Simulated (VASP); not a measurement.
NaF, 4 atoms in the cell. Symmetry: P6_3/mmc, No. 194, hexagonal system. The conventional cell has a = 3.862 Å, b = 3.862 Å, c = 4.561 Å, α = 90.00°, β = 90.00°, γ = 120.00°. Na (site symmetry -6m2) has 5 F at 2.23 to 2.28 Å within 2.9 Å. F (site symmetry -6m2) has 5 Na at 2.23 to 2.28 Å within 2.9 Å. 

```yaml
Program: VASP 6.6.1
Task: single point
Functional: PBE
Potentials_or_basis: VASP PAW PBE potentials, release 64 (Na_pv, F)
Cutoff: 520 eV
k_mesh: 6 × 6 × 4
Occupations: gaussian, width 0.01 eV
Spin: no spin polarisation
Dipole_correction: no
Further_INCAR_settings: ALGO = Normal; EDIFF = 1e-06; NBANDS = 22
```

Potentials or basis: VASP PAW PBE potentials, release 64 (Na_pv, F).

Run with:

```console
$ cat potpaw_PBE.64/Na_pv/POTCAR potpaw_PBE.64/F/POTCAR > POTCAR
$ mpirun -np 1 vasp_std > vasp.out
```

Hardware: 1 thread of Intel(R) Xeon(R) 6975P-C (Granite Rapids) (shared host).

Task: How long does it take, and how much memory?

Result: Run time: 11 s on 1 thread of Intel(R) Xeon(R) 6975P-C (Granite Rapids), on a shared host, peak memory 0.18 GiB. Counts: scf iterations 13, k points 21.
